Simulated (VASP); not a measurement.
# YbH3 (Fm-3m) in VASP: notebook

Runs on YbH3. Level: PBE. Tasks: single point.

All numbers are computed with VASP 6.6.1; they aren't measurements. Logs are shortened: lines on timing, memory, paths and dates and some standing lists are left out, and cuts for length are marked.

**1. The cell of the first run**

Symmetry: Fm-3m, No. 225, cubic system. The conventional cell has a = 5.173 Å, b = 5.173 Å, c = 5.173 Å, α = 90.00°, β = 90.00°, γ = 90.00°. Yb (site symmetry m-3m) has 14 H at 2.24 to 2.59 Å within 3.0 Å. Within 3.0 Å of H (site symmetry -43m) lie 4 Yb at 2.24 Å and 10 H at 2.24 to 2.59 Å. Within 3.0 Å of H (site symmetry m-3m) lie 8 H at 2.24 Å and 6 Yb at 2.59 Å.

**2. Single point, PBE**

INCAR reads:

```
SYSTEM = YbH3
  PREC = Accurate
  ENCUT = 600
  EDIFF = 1E-6
  ISMEAR = 0
  SIGMA = 0.1
  LREAL = .FALSE.
  LASPH = .TRUE.
  NELM = 200
  ALGO = Normal
  ISIF = 2
  LWAVE = .FALSE.
  LCHARG = .FALSE.
  GGA = PE
  NBANDS = 22
  GGA_COMPAT = .FALSE.
  LMAXMIX = 6
```

KPOINTS reads:

```
regular mesh
0
G
  7 7 7
  0 0 0
```

POSCAR reads:

```
YbH3
1.0
    0.0000000000      2.5864164840      2.5864164840
    2.5864164840      0.0000000000      2.5864164840
    2.5864164840      2.5864164840      0.0000000000
Yb H
1 3
Direct
    0.0000000000      0.0000000000      0.0000000000
    0.7500000000      0.7500000000      0.7500000000
    0.2500000000      0.2500000000      0.2500000000
    0.5000000000      0.5000000000      0.5000000000
```

Potentials or basis: VASP PAW PBE potentials, release 64 (Yb, H).

Started as:

```
$ cat potpaw_PBE.64/Yb/POTCAR potpaw_PBE.64/H/POTCAR > POTCAR
$ mpirun -np 1 vasp_std > vasp.out
```

OUTCAR:

```text
SYSTEM = YbH3
   PREC = Accurate
   ENCUT = 600
   EDIFF = 1E-6
   ISMEAR = 0
   LREAL = .FALSE.
   LASPH = .TRUE.
   NELM = 200
   ISIF = 2
   GGA = PE

 ion  position               nearest neighbor table
   1  0.000  0.000  0.000-   2 2.24   2 2.24   2 2.24   2 2.24   3 2.24   3 2.24   3 2.24   3 2.24

   2  0.750  0.750  0.750-   1 2.24   1 2.24   1 2.24   1 2.24
   3  0.250  0.250  0.250-   1 2.24   1 2.24   1 2.24   1 2.24
   4  0.500  0.500  0.500-

  LATTYP: Found a face centered cubic cell.
 ALAT       =     5.1728329680

  Lattice vectors:

 A1 = (   0.0000000000,   2.5864164840,   2.5864164840)
 A2 = (   2.5864164840,   0.0000000000,   2.5864164840)
 A3 = (   2.5864164840,   2.5864164840,   0.0000000000)

Analysis of symmetry for initial positions (statically):
=====================================================================
 Subroutine PRICEL returns:
 Original cell was already a primitive cell.

 Routine SETGRP: Setting up the symmetry group for a
 face centered cubic supercell.

 Subroutine GETGRP returns: Found 48 space group operations
 (whereof 48 operations were pure point group operations)
 out of a pool of 48 trial point group operations.

The static configuration has the point symmetry O_h .

Analysis of symmetry for dynamics (positions and initial velocities):
=====================================================================
 Subroutine PRICEL returns:
 Original cell was already a primitive cell.

 Routine SETGRP: Setting up the symmetry group for a
 face centered cubic supercell.

 Subroutine GETGRP returns: Found 48 space group operations
 (whereof 48 operations were pure point group operations)
 out of a pool of 48 trial point group operations.

The dynamic configuration has the point symmetry O_h .

 Subroutine INISYM returns: Found 48 space group operations
 (whereof 48 operations are pure point group operations),
 and found     1 'primitive' translations

----------------------------------------------------------------------------------------

                                     Primitive cell

  volume of cell :      34.6039

  direct lattice vectors                    reciprocal lattice vectors
     0.000000000  2.586416484  2.586416484    -0.193317667  0.193317667  0.193317667
     2.586416484  0.000000000  2.586416484     0.193317667 -0.193317667  0.193317667
     2.586416484  2.586416484  0.000000000     0.193317667  0.193317667 -0.193317667

  length of vectors
     3.657745270  3.657745270  3.657745270     0.334836021  0.334836021  0.334836021

  position of ions in fractional coordinates (direct lattice)
     0.000000000  0.000000000  0.000000000
     0.750000000  0.750000000  0.750000000
     0.250000000  0.250000000  0.250000000
     0.500000000  0.500000000  0.500000000

  ion indices of the primitive-cell ions
   primitive index   ion index
                 1           1
                 2           2
                 3           3
                 4           4

----------------------------------------------------------------------------------------

 KPOINTS: regular mesh

Automatic generation of k-mesh.
 Grid dimensions read from file:
 generate k-points for:    7    7    7

 Generating k-lattice:

  Cartesian coordinates                     Fractional coordinates (reciprocal lattice)
    -0.027616810  0.027616810  0.027616810     0.142857143  0.000000000  0.000000000
     0.027616810 -0.027616810  0.027616810     0.000000000  0.142857143  0.000000000
     0.027616810  0.027616810 -0.027616810     0.000000000  0.000000000  0.142857143

  Length of vectors
     0.047833717  0.047833717  0.047833717

  Shift w.r.t. Gamma in fractional coordinates (k-lattice)
     0.000000000  0.000000000  0.000000000

 Subroutine IBZKPT returns following result:
 ===========================================

 Found     20 irreducible k-points:

 Following reciprocal coordinates:
            Coordinates               Weight
  0.000000  0.000000  0.000000      1.000000
  0.142857  0.000000  0.000000      8.000000
  0.285714  0.000000  0.000000      8.000000
  0.428571  0.000000  0.000000      8.000000
  0.142857  0.142857  0.000000      6.000000
  0.285714  0.142857  0.000000     24.000000
[... 12 lines left out ...]
 -0.428571  0.428571  0.142857     24.000000
 -0.285714  0.428571  0.142857     24.000000
   k-points           NKPTS =     20   k-points in BZ     NKDIM =     20   number of bands    NBANDS=     22
   number of dos      NEDOS =    301   number of ions     NIONS =      4
   total plane-waves  NPLWV =  27000
   dimension x,y,z NGX =    30 NGY =   30 NGZ =   30
   dimension x,y,z NGXF=    60 NGYF=   60 NGZF=   60
   ions per type =               1   3
   NGX,Y,Z   is equivalent  to a cutoff of  13.64, 13.64, 13.64 a.u.
   NGXF,Y,Z  is equivalent  to a cutoff of  27.27, 27.27, 27.27 a.u.
 SYSTEM =  YbH3
   PREC   = accura    normal or accurate (medium, high low for compatibility)
   ISTART =      0    job   : 0-new  1-cont  2-samecut
   ICHARG =      2    charge: 1-file 2-atom 10-const
   ISPIN  =      1    spin polarized calculation?
   LNONCOLLINEAR =      F non collinear calculations
   LSORBIT =      F    spin-orbit coupling
   LASPH  =      T    aspherical Exc in radial PAW
   ENCUT  =  600.0 eV  44.10 Ry    6.64 a.u.   7.31  7.31  7.31*2*pi/ulx,y,z
   NELM   =    200;   NELMIN=  2; NELMDL= -5     # of ELM steps
   EDIFF  = 0.1E-05   stopping-criterion for ELM
   LREAL  =      F    real-space projection
   EDIFFG = 0.1E-04   stopping-criterion for IOM
   NSW    =      0    number of steps for IOM
   IBRION =     -1    ionic relax: 0-MD 1-quasi-New 2-CG
   NFREE  =      0    steps in history (QN), initial steepest desc. (CG)
   ISIF   =      2    stress and relaxation
   ISYM   =      2    0-nonsym 1-usesym 2-fastsym
   POTIM  = 0.5000    time-step for ionic-motion
   TEBEG  =    0.0;   TEEND  =   0.0 temperature during run
   PSTRESS=    0.0 pullay stress
   NELECT =      27.0000    total number of electrons
   NUPDOWN=      -1.0000    fix difference up-down
   EMIN   =  10.00;   EMAX   =-10.00  energy-range for DOS
   EFERMI =   0.00;   METHOD = LEGACY
   ISMEAR =     0;   SIGMA  =   0.10  broadening in eV -4-tet -1-fermi 0-gaus
   EFERMI_NEDOS =   21; number of points for ismear=-14 and -15
   IALGO  =     38    algorithm
   IMIX   =      4    mixing-type and parameters
     AMIX     =   0.40;   BMIX     =  1.00
     AMIX_MAG =   1.60;   BMIX_MAG =  1.00
  volume/ion in A,a.u.               =       8.65        58.38
  Fermi-wavevector in a.u.,A,eV,Ry     =   1.507142  2.848086 30.905338  2.271478
  Thomas-Fermi vector in A             =   2.617767
   LORBIT       =      0    0 simple, 1 ext, 2 COOP (PROOUT), +10 PAW based schemes
   GGA     = PE    functional components
   LHFCALC =     F    Hartree Fock is set to
   AEXX    =    0.0000 exact exchange contribution
   IVDW    =     0    specifies the selected vdW correction
   LEPSILON=     F    determine dielectric tensor
   LRPA    =     F    only Hartree local field effects (RPA)
 non-spin polarized calculation
 Gauss-broadening in eV      SIGMA  =   0.10
  energy-cutoff  :      600.00
  volume of cell :       34.60
 maximum number of plane-waves:      1173
 NGX is ok and might be reduce to    30

 number of electron      26.9999995 magnetization

 Free energy of the ion-electron system (eV)
  ---------------------------------------------------
  ext. energy  EPLUGINS =         0.00000000
  ---------------------------------------------------
  free energy    TOTEN  =       -15.26127067 eV

  energy without entropy =      -15.25450079  energy(sigma->0) =      -15.25788573

 E-fermi :   1.5259     XC(G=0): -10.9817

 val. band max:        1.5000394154   @ k =  -0.1429   0.1429   0.0000
 cond. band min:       1.6117579156   @ k =   0.2857   0.2857   0.0000
 fundamental gap:      0.1117185001
 Fermi energy:         1.5258825079

 k-point     1 :       0.0000    0.0000    0.0000
  band No.  band energies     occupation
      1     -49.5592      2.00000
      2     -21.5786      2.00000
      3     -21.5786      2.00000
      4     -21.5786      2.00000
      5      -7.0871      2.00000
      6       0.0776      2.00000
[... 14 lines left out ...]
     21      13.1888      0.00000
     22      13.1888      0.00000

 k-point     2 :       0.1429    0.0000    0.0000
  band No.  band energies     occupation
      1     -49.5552      2.00000
      2     -21.6693      2.00000
      3     -21.5889      2.00000
      4     -21.5889      2.00000
      5      -6.6376      2.00000
      6      -0.2608      2.00000
[... 14 lines left out ...]
     21      14.3525      0.00000
     22      14.3525      0.00000

 k-point     3 :       0.2857    0.0000    0.0000
  band No.  band energies     occupation
      1     -49.5462      2.00000
      2     -21.8649      2.00000
      3     -21.6118      2.00000
      4     -21.6118      2.00000
      5      -5.4589      2.00000
      6      -1.2071      2.00000
[... 14 lines left out ...]
     21      16.3200      0.00000
     22      16.3200      0.00000

 k-point     4 :       0.4286    0.0000    0.0000
  band No.  band energies     occupation
      1     -49.5390      2.00000
      2     -22.0144      2.00000
      3     -21.6300      2.00000
      4     -21.6300      2.00000
      5      -4.0104      2.00000
      6      -2.3950      2.00000
[... 14 lines left out ...]
     21      14.0202      0.00000
     22      14.0202      0.00000

 k-point     5 :       0.1429    0.1429    0.0000
  band No.  band energies     occupation
      1     -49.5539      2.00000
      2     -21.6702      2.00000
      3     -21.6064      2.00000
      4     -21.6064      2.00000
      5      -6.4901      2.00000
      6      -0.3806      2.00000
[... 317 lines left out ...]
 k-point    18 :      -0.4286    0.2857    0.1429
  band No.  band energies     occupation
      1     -49.5345      2.00000
      2     -21.9446      2.00000
      3     -21.7721      2.00000
      4     -21.6729      2.00000
      5      -3.2374      2.00000
      6      -2.1211      2.00000
[... 14 lines left out ...]
     21      13.1393      0.00000
     22      14.9185      0.00000

 k-point    19 :      -0.4286    0.4286    0.1429
  band No.  band energies     occupation
      1     -49.5321      2.00000
      2     -21.9539      2.00000
      3     -21.7721      2.00000
      4     -21.7177      2.00000
      5      -2.8827      2.00000
      6      -2.0243      2.00000
[... 14 lines left out ...]
     21      13.1625      0.00000
     22      13.3448      0.00000

 k-point    20 :      -0.2857    0.4286    0.1429
  band No.  band energies     occupation
      1     -49.5315      2.00000
      2     -21.8918      2.00000
      3     -21.8593      2.00000
      4     -21.7113      2.00000
      5      -2.4457      2.00000
      6      -1.8126      2.00000
[... 14 lines left out ...]
     21      13.6257      0.00000
     22      14.1632      0.00000

------------------------ aborting loop because EDIFF is reached ----------------------------------------

  FORCE on cell =-STRESS in cart. coord.  units (eV):
  Direction    XX          YY          ZZ          XY          YZ          ZX
  --------------------------------------------------------------------------------------
  -------------------------------------------------------------------------------------
  Total       -0.8609185     -0.8609185     -0.8609185      0.0000000      0.0000000      0.0000000
  in kB      -39.8609157    -39.8609157    -39.8609157      0.0000000      0.0000000      0.0000000
  external PRESSURE =     -39.8609157 kB  Pullay stress =       0.0000000 kB

 VOLUME and BASIS-vectors are now :
 -----------------------------------------------------------------------------
  energy-cutoff  :      600.00
  volume of cell :       34.60
      direct lattice vectors                 reciprocal lattice vectors
     0.000000000  2.586416484  2.586416484    -0.193317667  0.193317667  0.193317667
     2.586416484  0.000000000  2.586416484     0.193317667 -0.193317667  0.193317667
     2.586416484  2.586416484  0.000000000     0.193317667  0.193317667 -0.193317667

 POSITION                                       TOTAL-FORCE (eV/Angst)
 -----------------------------------------------------------------------------------
      0.00000      0.00000      0.00000        -0.000000      0.000000      0.000000
      3.87962      3.87962      3.87962        -0.000000      0.000000     -0.000000
      1.29321      1.29321      1.29321         0.000000     -0.000000      0.000000
      2.58642      2.58642      2.58642        -0.000000      0.000000      0.000000
 -----------------------------------------------------------------------------------
    total drift:                                0.000000     -0.000000     -0.000000

  FREE ENERGIE OF THE ION-ELECTRON SYSTEM (eV)
  ---------------------------------------------------
  free  energy   TOTEN  =       -15.2612706726 eV

  energy  without entropy=      -15.2545007892  energy(sigma->0) =      -15.25788573
```

It took 70 s on 1 thread of Intel Xeon 8481C, shared host; peak memory 0.19 GiB.

Results:

```
Free energy            : -15.2613 eV
Pressure               : -4.0 GPa
Band gap on the k mesh : zero (an odd number of electrons rules out a gap without spin polarisation)
```

Levels at points of the mesh, in eV from the Fermi level:
| k point | band 11 | band 12 | band 13 | band 14 | band 15 | band 16 |
| --- | --- | --- | --- | --- | --- | --- |
| (0.00, 0.00, 0.00) | -0.33 | -0.33 | 1.28 | 2.61 | 3.16 | 3.16 |

Caveat: the cell stands under tension; spin-orbit coupling is left out, which moves the levels of the heavy elements; an odd number of electrons without spin polarisation forces a metal; a magnetic or distorted state may lie lower.

**3. Single point, PBE**

This run uses another cell than the first one, of 8.12 Å³/atom.

INCAR reads:

```
SYSTEM = YbH3
ALGO = Normal
EDIFF = 1E-6
ENCUT = 600
GGA = PE
GGA_COMPAT = .FALSE.
ISIF = 2
ISMEAR = 0
LASPH = .TRUE.
LCHARG = .FALSE.
LMAXMIX = 6
LREAL = .FALSE.
LWAVE = .FALSE.
NBANDS = 22
NELM = 200
PREC = Accurate
SIGMA = 0.1
```

KPOINTS reads:

```
k-points
0
G
  7 7 7
  0 0 0
```

POSCAR reads:

```
YbH3
1.0
    0.0000000000      2.5320665468      2.5320665468
    2.5320665468      0.0000000000      2.5320665468
    2.5320665468      2.5320665468      0.0000000000
Yb H
1 3
Direct
    0.0000000000      0.0000000000      0.0000000000
    0.7500000000      0.7500000000      0.7500000000
    0.2500000000      0.2500000000      0.2500000000
    0.5000000000      0.5000000000      0.5000000000
```

Potentials or basis: VASP PAW PBE potentials, release 64 (Yb, H).

Started as:

```
$ cat potpaw_PBE.64/Yb/POTCAR potpaw_PBE.64/H/POTCAR > POTCAR
$ mpirun -np 1 vasp_std > vasp.out
```

It took 94 s on 1 thread of Intel Xeon (Emerald Rapids), shared host; peak memory 0.19 GiB.

The run converged. Its results:

```
Free energy            : -15.2820 eV
Pressure               : 0.9 GPa
Band gap on the k mesh : zero (an odd number of electrons rules out a gap without spin polarisation)
```

Levels at points of the mesh, in eV from the Fermi level:
```
           k point  band 11  band 12  band 13  band 14  band 15  band 16
(0.00, 0.00, 0.00)    -0.35    -0.35     1.39     2.78     3.11     3.11
```

Caveat: spin-orbit coupling is left out, which moves the levels of the heavy elements; an odd number of electrons without spin polarisation forces a metal; a magnetic or distorted state may lie lower.

**4. Single point, PBE**

This run uses another cell than the first one, of 8.12 Å³/atom.

INCAR reads:

```
ALGO = Normal ; EDIFF = 1E-6
ENCUT = 600 ; GGA = PE
GGA_COMPAT = F ; ISIF = 2
ISMEAR = 0 ; LASPH = T
LCHARG = F ; LMAXMIX = 6
LREAL = F ; LWAVE = F
NBANDS = 22 ; NELM = 200
PREC = Accurate ; SIGMA = 0.1
```

KPOINTS reads:

```
k-points
0
Gamma
  7 7 7
```

POSCAR reads:

```
YbH3
1.0
    0.0000000000      2.5322754650      2.5322754650
    2.5322754650      0.0000000000      2.5322754650
    2.5322754650      2.5322754650      0.0000000000
Yb H
1 3
Direct
    0.0000000000      0.0000000000      0.0000000000
    0.7500000000      0.7500000000      0.7500000000
    0.2500000000      0.2500000000      0.2500000000
    0.5000000000      0.5000000000      0.5000000000
```

Started as:

```
$ cat potpaw_PBE.64/Yb/POTCAR potpaw_PBE.64/H/POTCAR > POTCAR
$ mpirun -np 1 vasp_std > vasp.out
```

Wall time 54 s (1 thread of Intel Xeon 8481C, shared host); peak memory 0.19 GiB.

The run converged. Its results:

```
Free energy            : -15.2821 eV
Pressure               : 0.9 GPa
Band gap on the k mesh : zero (an odd number of electrons rules out a gap without spin polarisation)
```

Levels at points of the mesh, in eV from the Fermi level:
| k point | band 10 | band 11 | band 12 | band 13 | band 14 | band 15 | band 16 | band 17 |
| --- | --- | --- | --- | --- | --- | --- | --- | --- |
| (0.00, 0.00, 0.00) | -0.35 | -0.35 | -0.35 | 1.39 | 2.78 | 3.11 | 3.11 | 3.11 |

Caveat: spin-orbit coupling is left out, which moves the levels of the heavy elements; an odd number of electrons without spin polarisation forces a metal; a magnetic or distorted state may lie lower.

**5. Single point, PBE**

This run uses another cell than the first one, of 8.57 Å³/atom.

INCAR reads:

```
SYSTEM = YbH3
  ALGO = Normal
  EDIFF = 1E-6
  ENCUT = 600
  GGA = PE
  GGA_COMPAT = .False.
  ISIF = 2
  ISMEAR = 0
  LASPH = .True.
  LCHARG = .False.
  LMAXMIX = 6
  LREAL = .False.
  LWAVE = .False.
  NBANDS = 22
  NELM = 200
  PREC = Accurate
  SIGMA = 0.1
```

KPOINTS reads:

```
k-points
0
Gamma
  7 7 7
  0 0 0
```

POSCAR reads:

```
YbH3
1.0
    0.0000000000      2.5778419662      2.5778419662
    2.5778419662      0.0000000000      2.5778419662
    2.5778419662      2.5778419662      0.0000000000
Yb H
1 3
Direct
    0.0000000000      0.0000000000      0.0000000000
    0.7500000000      0.7500000000      0.7500000000
    0.2500000000      0.2500000000      0.2500000000
    0.5000000000      0.5000000000      0.5000000000
```

Started as:

```
$ cat potpaw_PBE.64/Yb/POTCAR potpaw_PBE.64/H/POTCAR > POTCAR
$ mpirun -np 1 vasp_std > vasp.out
```

Wall time 52 s (1 thread of Intel Xeon 8481C, shared host); peak memory 0.19 GiB.

It converged, with:

```
Free energy            : -15.2689 eV
Pressure               : -3.5 GPa
Band gap on the k mesh : zero (an odd number of electrons rules out a gap without spin polarisation)
```

Levels at points of the mesh, in eV from the Fermi level:
```
           k point  band 10  band 11  band 12  band 13  band 14  band 15  band 16  band 17
(0.00, 0.00, 0.00)    -0.34    -0.34    -0.34     1.30     2.63     3.15     3.15     3.15
```

Caveat: the cell stands under tension; spin-orbit coupling is left out, which moves the levels of the heavy elements; an odd number of electrons without spin polarisation forces a metal; a magnetic or distorted state may lie lower.

**6. Summary**

```csv
cell,gap on the mesh (eV),pressure (GPa)
"a = 3.658 Å, angles 60.0°, 4 atoms",none,-4.0
"a = 3.581 Å, angles 60.0°, 4 atoms",none,0.9
"a = 3.646 Å, angles 60.0°, 4 atoms",none,-3.5
```

Alike in all rows: task single point; level PBE; potentials or basis VASP PAW PBE potentials, release 64 (Yb, H); no spin polarisation; k mesh 7 × 7 × 7; cutoff (eV) 600; smearing gaussian 0.1 eV.

Caveats: spin-orbit coupling is left out, which moves the levels of the heavy elements; an odd number of electrons without spin polarisation forces a metal; a magnetic or distorted state may lie lower; the cell stands under tension (at least some runs).

Total energies depend on the potentials used, so only differences within one code and one set of settings carry meaning.

The gap in the log of VASP goes by the Fermi energy; the results here count the filled bands.